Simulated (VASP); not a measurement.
# K3Zr2S (P-3m1) in VASP: single point with PBE

Aim: the single point of K3Zr2S with PBE.

Everything below comes from runs of VASP 6.6.1. Logs are shortened: lines on timing, memory, paths and dates and some standing lists are left out, and cuts for length are marked.

**1. The cell of the first run**

The structure is trigonal, space group P-3m1 (No. 164). Conventional cell: a = 6.227 Å, b = 6.227 Å, c = 5.074 Å, α = 90.00°, β = 90.00°, γ = 120.00°. Within 3.7 Å of K (site symmetry 2/m) lie 4 Zr at 2.78 to 3.46 Å and 4 K at 3.11 Å. Within 3.7 Å of Zr (site symmetry 3m) lie 6 K at 2.78 to 3.46 Å and 3 S at 3.62 Å and 3 Zr at 3.69 Å. Within 4.8 Å of S (site symmetry -3m) lie 6 Zr at 3.62 Å and 12 K at 4.02 Å.

The cell was generated, and may not be a known phase.

**2. Single point, PBE**

INCAR

```
SYSTEM = K3Zr2S
  PREC = Accurate
  ENCUT = 500
  EDIFF = 1E-6
  ISMEAR = 0
  SIGMA = 0.1
  LREAL = .FALSE.
  LASPH = .TRUE.
  NELM = 120
  ALGO = Normal
  ISIF = 2
  LWAVE = .FALSE.
  LCHARG = .TRUE.
  GGA = PE
  LELF = .TRUE.
  LVHAR = .TRUE.
  NBANDS = 38
  GGA_COMPAT = .FALSE.
```

KPOINTS

```
regular mesh
0
G
  3 3 4
  0 0 0
```

POSCAR

```
K3Zr2S
1.0
    6.2272130500      0.0000000000      0.0000000000
   -3.1136065300      5.3929247000      0.0000000000
    0.0000000000      0.0000000000      5.0743747000
K Zr S
3 2 1
Direct
    0.5000000000      0.0000000000      0.0000000000
    0.0000000000      0.5000000000      0.0000000000
    0.5000000000      0.5000000000      0.0000000000
    0.3333333300      0.6666666700      0.4179774100
    0.6666666700      0.3333333300      0.5820225900
    0.0000000000      0.0000000000      0.5000000000
```

Potentials or basis: VASP PAW PBE potentials, release 64 (K_sv, Zr_sv, S).

Run with:

```
> cat potpaw_PBE.64/K_sv/POTCAR potpaw_PBE.64/Zr_sv/POTCAR potpaw_PBE.64/S/POTCAR > POTCAR
> mpirun -np 1 vasp_std > vasp.out
```

OUTCAR:

```text
SYSTEM = K3Zr2S
   PREC = Accurate
   ENCUT = 500
   EDIFF = 1E-6
   ISMEAR = 0
   LREAL = .FALSE.
   LASPH = .TRUE.
   NELM = 120
   ISIF = 2
   GGA = PE

 ion  position               nearest neighbor table
   1  0.500  0.000  0.000-   4 2.78   5 2.78   2 3.11   2 3.11   3 3.11   3 3.11   5 3.46   4 3.46

   2  0.000  0.500  0.000-   4 2.78   5 2.78   3 3.11   3 3.11   1 3.11   1 3.11   5 3.46   4 3.46

   3  0.500  0.500  0.000-   4 2.78   5 2.78   2 3.11   2 3.11   1 3.11   1 3.11   5 3.46   4 3.46

   4  0.333  0.667  0.418-   2 2.78   1 2.78   3 2.78   2 3.46   1 3.46   3 3.46   5 3.69   5 3.69
                             5 3.69
   5  0.667  0.333  0.582-   2 2.78   1 2.78   3 2.78   2 3.46   1 3.46   3 3.46   4 3.69   4 3.69
                             4 3.69
   6  0.000  0.000  0.500-

  LATTYP: Found a hexagonal cell.
 ALAT       =     6.2272130500
 C/A-ratio  =     0.8148708996

  Lattice vectors:

 A1 = (   6.2272130500,   0.0000000000,   0.0000000000)
 A2 = (  -3.1136065300,   5.3929247000,   0.0000000000)
 A3 = (   0.0000000000,   0.0000000000,   5.0743747000)

Analysis of symmetry for initial positions (statically):
=====================================================================
 Subroutine PRICEL returns:
 Original cell was already a primitive cell.

 Routine SETGRP: Setting up the symmetry group for a
 hexagonal supercell.

 Subroutine GETGRP returns: Found 12 space group operations
 (whereof 12 operations were pure point group operations)
 out of a pool of 24 trial point group operations.

The static configuration has the point symmetry D_3d.

Analysis of symmetry for dynamics (positions and initial velocities):
=====================================================================
 Subroutine PRICEL returns:
 Original cell was already a primitive cell.

 Routine SETGRP: Setting up the symmetry group for a
 hexagonal supercell.

 Subroutine GETGRP returns: Found 12 space group operations
 (whereof 12 operations were pure point group operations)
 out of a pool of 24 trial point group operations.

The dynamic configuration has the point symmetry D_3d.

 Subroutine INISYM returns: Found 12 space group operations
 (whereof 12 operations are pure point group operations),
 and found     1 'primitive' translations

----------------------------------------------------------------------------------------

                                     Primitive cell

  volume of cell :     170.4122

  direct lattice vectors                    reciprocal lattice vectors
     6.227213050  0.000000000  0.000000000     0.160585481  0.092714070  0.000000000
    -3.113606530  5.392924700  0.000000000     0.000000000  0.185428141  0.000000000
     0.000000000  0.000000000  5.074374700     0.000000000  0.000000000  0.197068616

  length of vectors
     6.227213050  6.227213056  5.074374700     0.185428141  0.185428141  0.197068616

  position of ions in fractional coordinates (direct lattice)
     0.500000000  0.000000000  0.000000000
     0.000000000  0.500000000  0.000000000
     0.500000000  0.500000000  0.000000000
     0.333333330  0.666666670  0.417977410
     0.666666670  0.333333330  0.582022590
     0.000000000  0.000000000  0.500000000

  ion indices of the primitive-cell ions
   primitive index   ion index
                 1           1
                 2           2
                 3           3
                 4           4
                 5           5
                 6           6

----------------------------------------------------------------------------------------

 KPOINTS: regular mesh

Automatic generation of k-mesh.
 Grid dimensions read from file:
 generate k-points for:    3    3    4

 Generating k-lattice:

  Cartesian coordinates                     Fractional coordinates (reciprocal lattice)
     0.053528494  0.030904690  0.000000000     0.333333333  0.000000000  0.000000000
     0.000000000  0.061809380  0.000000000     0.000000000  0.333333333  0.000000000
     0.000000000  0.000000000  0.049267154     0.000000000  0.000000000  0.250000000

  Length of vectors
     0.061809380  0.061809380  0.049267154

  Shift w.r.t. Gamma in fractional coordinates (k-lattice)
     0.000000000  0.000000000  0.000000000

 Subroutine IBZKPT returns following result:
 ===========================================

 Found     10 irreducible k-points:

 Following reciprocal coordinates:
            Coordinates               Weight
  0.000000  0.000000  0.000000      1.000000
  0.333333 -0.000000  0.000000      6.000000
  0.333333  0.333333  0.000000      2.000000
  0.000000  0.000000  0.250000      2.000000
  0.333333 -0.000000  0.250000      6.000000
  0.000000  0.333333  0.250000      6.000000
  0.333333  0.333333  0.250000      4.000000
  0.000000  0.000000  0.500000      1.000000
  0.333333 -0.000000  0.500000      6.000000
  0.333333  0.333333  0.500000      2.000000
   k-points           NKPTS =     10   k-points in BZ     NKDIM =     10   number of bands    NBANDS=     38
   number of dos      NEDOS =    301   number of ions     NIONS =      6
   total plane-waves  NPLWV =  92160
   dimension x,y,z NGX =    48 NGY =   48 NGZ =   40
   dimension x,y,z NGXF=    96 NGYF=   96 NGZF=   80
   ions per type =               3   2   1
   NGX,Y,Z   is equivalent  to a cutoff of  12.81, 12.81, 13.10 a.u.
   NGXF,Y,Z  is equivalent  to a cutoff of  25.63, 25.63, 26.21 a.u.
 SYSTEM =  K3Zr2S
   PREC   = accura    normal or accurate (medium, high low for compatibility)
   ISTART =      0    job   : 0-new  1-cont  2-samecut
   ICHARG =      2    charge: 1-file 2-atom 10-const
   ISPIN  =      1    spin polarized calculation?
   LNONCOLLINEAR =      F non collinear calculations
   LSORBIT =      F    spin-orbit coupling
   LASPH  =      T    aspherical Exc in radial PAW
   ENCUT  =  500.0 eV  36.75 Ry    6.06 a.u.  11.35 11.35  9.25*2*pi/ulx,y,z
   NELM   =    120;   NELMIN=  2; NELMDL= -5     # of ELM steps
   EDIFF  = 0.1E-05   stopping-criterion for ELM
   LREAL  =      F    real-space projection
   EDIFFG = 0.1E-04   stopping-criterion for IOM
   NSW    =      0    number of steps for IOM
   IBRION =     -1    ionic relax: 0-MD 1-quasi-New 2-CG
   NFREE  =      0    steps in history (QN), initial steepest desc. (CG)
   ISIF   =      2    stress and relaxation
   ISYM   =      2    0-nonsym 1-usesym 2-fastsym
   POTIM  = 0.5000    time-step for ionic-motion
   TEBEG  =    0.0;   TEEND  =   0.0 temperature during run
   PSTRESS=    0.0 pullay stress
   NELECT =      57.0000    total number of electrons
   NUPDOWN=      -1.0000    fix difference up-down
   EMIN   =  10.00;   EMAX   =-10.00  energy-range for DOS
   EFERMI =   0.00;   METHOD = LEGACY
   ISMEAR =     0;   SIGMA  =   0.10  broadening in eV -4-tet -1-fermi 0-gaus
   EFERMI_NEDOS =   21; number of points for ismear=-14 and -15
   IALGO  =     38    algorithm
   IMIX   =      4    mixing-type and parameters
     AMIX     =   0.40;   BMIX     =  1.00
     AMIX_MAG =   1.60;   BMIX_MAG =  1.00
  volume/ion in A,a.u.               =      28.40       191.67
  Fermi-wavevector in a.u.,A,eV,Ry     =   1.136404  2.147493 17.570768  1.291415
  Thomas-Fermi vector in A             =   2.273109
   LORBIT       =      0    0 simple, 1 ext, 2 COOP (PROOUT), +10 PAW based schemes
   GGA     = PE    functional components
   LHFCALC =     F    Hartree Fock is set to
   AEXX    =    0.0000 exact exchange contribution
   IVDW    =     0    specifies the selected vdW correction
   LEPSILON=     F    determine dielectric tensor
   LRPA    =     F    only Hartree local field effects (RPA)
 non-spin polarized calculation
 Gauss-broadening in eV      SIGMA  =   0.10
  energy-cutoff  :      500.00
  volume of cell :      170.41
 maximum number of plane-waves:      4339
 NGX is ok and might be reduce to    48

 number of electron      56.9999999 magnetization

 Free energy of the ion-electron system (eV)
  ---------------------------------------------------
  ext. energy  EPLUGINS =         0.00000000
  ---------------------------------------------------
  free energy    TOTEN  =       -14.14308066 eV

  energy without entropy =      -14.08966156  energy(sigma->0) =      -14.11637111

 E-fermi :   3.9167     XC(G=0):  -8.9039

 val. band max:        3.8327577664   @ k =   0.3333   0.3333   0.5000
 cond. band min:       3.9230424769   @ k =   0.3333  -0.0000   0.2500
 fundamental gap:      0.0902847105
 Fermi energy:         3.9166932281

 k-point     1 :       0.0000    0.0000    0.0000
  band No.  band energies     occupation
      1     -45.3223      2.00000
      2     -45.3108      2.00000
      3     -28.0629      2.00000
      4     -27.7966      2.00000
      5     -27.7966      2.00000
      6     -23.5130      2.00000
[... 30 lines left out ...]
     37       5.9962      0.00000
     38       5.9962      0.00000

 k-point     2 :       0.3333   -0.0000    0.0000
  band No.  band energies     occupation
      1     -45.3198      2.00000
      2     -45.3132      2.00000
      3     -28.0084      2.00000
      4     -27.8550      2.00000
      5     -27.7970      2.00000
      6     -23.5032      2.00000
[... 30 lines left out ...]
     37       6.6272      0.00000
     38       6.7436      0.00000

 k-point     3 :       0.3333    0.3333    0.0000
  band No.  band energies     occupation
      1     -45.3165      2.00000
      2     -45.3165      2.00000
      3     -27.9326      2.00000
      4     -27.9326      2.00000
      5     -27.7973      2.00000
      6     -23.4841      2.00000
[... 30 lines left out ...]
     37       6.2821      0.00000
     38       7.2014      0.00000

 k-point     4 :       0.0000    0.0000    0.2500
  band No.  band energies     occupation
      1     -45.3221      2.00000
      2     -45.3108      2.00000
      3     -28.0714      2.00000
      4     -27.7944      2.00000
      5     -27.7944      2.00000
      6     -23.5074      2.00000
[... 30 lines left out ...]
     37       6.7229      0.00000
     38       6.8091      0.00000

 k-point     5 :       0.3333   -0.0000    0.2500
  band No.  band energies     occupation
      1     -45.3197      2.00000
      2     -45.3132      2.00000
      3     -28.0150      2.00000
      4     -27.8554      2.00000
      5     -27.7948      2.00000
      6     -23.4938      2.00000
[... 30 lines left out ...]
     37       6.2269      0.00000
     38       7.1513      0.00000

 k-point     6 :       0.0000    0.3333    0.2500
  band No.  band energies     occupation
      1     -45.3197      2.00000
      2     -45.3132      2.00000
      3     -28.0150      2.00000
      4     -27.8554      2.00000
      5     -27.7948      2.00000
      6     -23.4937      2.00000
[... 30 lines left out ...]
     37       6.4397      0.00000
     38       6.8092      0.00000

 k-point     7 :       0.3333    0.3333    0.2500
  band No.  band energies     occupation
      1     -45.3165      2.00000
      2     -45.3165      2.00000
      3     -27.9362      2.00000
      4     -27.9362      2.00000
      5     -27.7951      2.00000
      6     -23.4719      2.00000
[... 30 lines left out ...]
     37       6.2496      0.00000
     38       6.6213      0.00000

 k-point     8 :       0.0000    0.0000    0.5000
  band No.  band energies     occupation
      1     -45.3219      2.00000
      2     -45.3109      2.00000
      3     -28.0799      2.00000
      4     -27.7922      2.00000
      5     -27.7922      2.00000
      6     -23.5056      2.00000
[... 30 lines left out ...]
     37       6.2738      0.00000
     38       7.3498      0.00000

 k-point     9 :       0.3333   -0.0000    0.5000
  band No.  band energies     occupation
      1     -45.3196      2.00000
      2     -45.3132      2.00000
      3     -28.0215      2.00000
      4     -27.8558      2.00000
      5     -27.7925      2.00000
      6     -23.4846      2.00000
[... 30 lines left out ...]
     37       6.1199      0.00000
     38       7.3015      0.00000

 k-point    10 :       0.3333    0.3333    0.5000
  band No.  band energies     occupation
      1     -45.3164      2.00000
      2     -45.3164      2.00000
      3     -27.9399      2.00000
      4     -27.9399      2.00000
      5     -27.7929      2.00000
      6     -23.4577      2.00000
[... 30 lines left out ...]
     37       6.3076      0.00000
     38       6.7289      0.00000

------------------------ aborting loop because EDIFF is reached ----------------------------------------

  FORCE on cell =-STRESS in cart. coord.  units (eV):
  Direction    XX          YY          ZZ          XY          YZ          ZX
  --------------------------------------------------------------------------------------
  -------------------------------------------------------------------------------------
  Total       -0.3291899     -0.3291899     13.5044394      0.0000000     -0.0000000      0.0000000
  in kB       -3.0949699     -3.0949699    126.9657340      0.0000000     -0.0000000      0.0000000
  external PRESSURE =      40.2585981 kB  Pullay stress =       0.0000000 kB

 VOLUME and BASIS-vectors are now :
 -----------------------------------------------------------------------------
  energy-cutoff  :      500.00
  volume of cell :      170.41
      direct lattice vectors                 reciprocal lattice vectors
     6.227213050  0.000000000  0.000000000     0.160585481  0.092714070  0.000000000
    -3.113606530  5.392924700  0.000000000     0.000000000  0.185428141  0.000000000
     0.000000000  0.000000000  5.074374700     0.000000000  0.000000000  0.197068616

 POSITION                                       TOTAL-FORCE (eV/Angst)
 -----------------------------------------------------------------------------------
      3.11361      0.00000      0.00000         0.000000      0.000000      0.000000
     -1.55680      2.69646      0.00000         0.000000      0.000000      0.000000
      1.55680      2.69646      0.00000         0.000000      0.000000      0.000000
     -0.00000      3.59528      2.12097         0.000000      0.000000      2.827018
      3.11361      1.79764      2.95340        -0.000000     -0.000000     -2.827018
      0.00000      0.00000      2.53719         0.000000      0.000000      0.000000
 -----------------------------------------------------------------------------------
    total drift:                               -0.000000      0.000000      0.000000

  FREE ENERGIE OF THE ION-ELECTRON SYSTEM (eV)
  ---------------------------------------------------
  free  energy   TOTEN  =       -14.1430806641 eV

  energy  without entropy=      -14.0896615639  energy(sigma->0) =      -14.11637111
```

It took 80 s on 1 thread of Intel Xeon 8481C, shared host; peak memory 0.31 GiB.

Results:

```
Free energy            : -14.1431 eV
Pressure               : 4.0 GPa
Largest force          : 2.827 eV/Å
Band gap on the k mesh : zero (an odd number of electrons rules out a gap without spin polarisation)
```

Forces on the atoms (eV/Å):
```
K    0.000  0.000  0.000
K    0.000  0.000  0.000
K    0.000  0.000  0.000
Zr   0.000  0.000  2.827
Zr   0.000  0.000 -2.827
S    0.000  0.000  0.000
```

Caveat: the k points lie up to 0.39 Å⁻¹ apart, too coarse for converged energies and pressures of a metal; forces of over 1 eV/Å act on the atoms, so gaps and moduli don't describe the material at rest.

The gap in the log of VASP goes by the Fermi energy; the results here count the filled bands.